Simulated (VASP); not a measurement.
# SiHgRh: relaxation of cell and atoms with PBE

The system is SiHgRh.

```xyz
6
Lattice="3.3528 0.0000 0.0000 0.0000 3.3528 0.0000 0.0000 0.0000 9.5371" Properties=species:S:1:pos:R:3 pbc="T T T"
Si    0.0000    1.6764    1.5085
Si    1.6764    0.0000    8.0286
Hg    0.0000    1.6764    5.7685
Hg    1.6764    0.0000    3.7686
Rh    0.0000    1.6764    8.5830
Rh    1.6764    0.0000    0.9541
```

The cell was generated, and may not be a known phase.

* Program: VASP 6.6.1
* Task: relaxation of cell and atoms
* Functional: PBE
* Potentials or basis: VASP PAW PBE potentials, release 64 (Si, Hg, Rh_pv)
* Cutoff: 600 eV
* k mesh: 6 × 6 × 2
* Occupations: gaussian, width 0.1 eV
* Spin: no spin polarisation
* Dipole correction: no
* Further INCAR settings: ALGO = Normal; EDIFF = 1e-06; IBRION = 2; EDIFFG = -0.04; NSW = 90; ISIF = 3

```
Relaxed volume                        : 17.97 Å³/atom
Relaxed cell                          : a = 3.369 Å, b = 3.369 Å, c = 9.499 Å, α = 90.00°, β = 90.00°, γ = 90.00°
Space group after relaxing (to 0.1 Å) : P4/nmm (No. 129)
Energy gained by relaxing             : 0.8 meV/atom
Ionic steps                           : 4
Pressure after relaxing               : 0.1 GPa
Largest force after relaxing          : 0.019 eV/Å
Band gap on the k mesh                : zero (bands 31 and 32 overlap by 2.37 eV)
```

Forces on the atoms (eV/Å):
```
Si   0.000  0.000 -0.019
Si   0.000  0.000  0.019
Hg   0.000  0.000 -0.008
Hg   0.000  0.000  0.008
Rh   0.000  0.000 -0.004
Rh   0.000  0.000  0.004
```

Stress tensor (GPa, compression positive):
```
0.03 0.00 0.00
0.00 0.03 0.00
0.00 0.00 0.20
```

Step by step:
| step | energy change (eV) | largest force (eV/Å) | pressure (GPa) | volume (Å³) |
| --- | --- | --- | --- | --- |
| 1 | 0.0000 | 0.1063 | 0.65 | 107.21 |
| 2 | -0.0033 | 0.0896 | -0.57 | 108.34 |
| 3 | -0.0038 | 0.0680 | -0.27 | 108.05 |
| 4 | -0.0045 | 0.0192 | 0.08 | 107.80 |

Final structure:
```xyz
6
Lattice="3.3689 0.0000 0.0000 0.0000 3.3689 0.0000 0.0000 0.0000 9.4987" Properties=species:S:1:pos:R:3 pbc="T T T"
Si    0.0000    1.6844    1.4992
Si    1.6844    3.3689    7.9994
Hg    0.0000    1.6844    5.7464
Hg    1.6844    0.0000    3.7523
Rh    0.0000    1.6844    8.5555
Rh    1.6844    0.0000    0.9432
```

Levels at points of the mesh, in eV from the Fermi level:
```
           k point  band 27  band 28  band 29  band 30  band 31  band 32  band 33  band 34  band 35  band 36
(0.00, 0.00, 0.00)    -2.00    -2.00    -1.97    -1.91     0.52     1.35     1.35     3.98     3.98     4.61
(0.50, 0.00, 0.00)    -1.66    -1.66    -1.58    -1.58    -0.83    -0.83     1.92     1.92     3.29     3.29
(0.50, 0.50, 0.00)    -0.95    -0.95    -0.63    -0.63    -0.38    -0.38     1.03     1.03     1.77     1.77
(0.00, 0.00, 0.50)    -2.05    -2.04    -2.04    -1.91     1.39     1.43     1.43     3.85     3.85     3.85
(0.50, 0.00, 0.50)    -1.58    -1.58    -1.38    -1.38    -0.98    -0.98     0.76     0.76     5.17     5.17
(0.50, 0.50, 0.50)    -0.95    -0.95    -0.65    -0.65    -0.39    -0.39     0.61     0.61     2.26     2.26
```

Run time: 120 s on 1 thread of Intel(R) Xeon(R) 6975P-C (Granite Rapids), on a shared host, peak memory 0.31 GiB.

Caveat: spin-orbit coupling is left out, which moves the levels of the heavy elements.
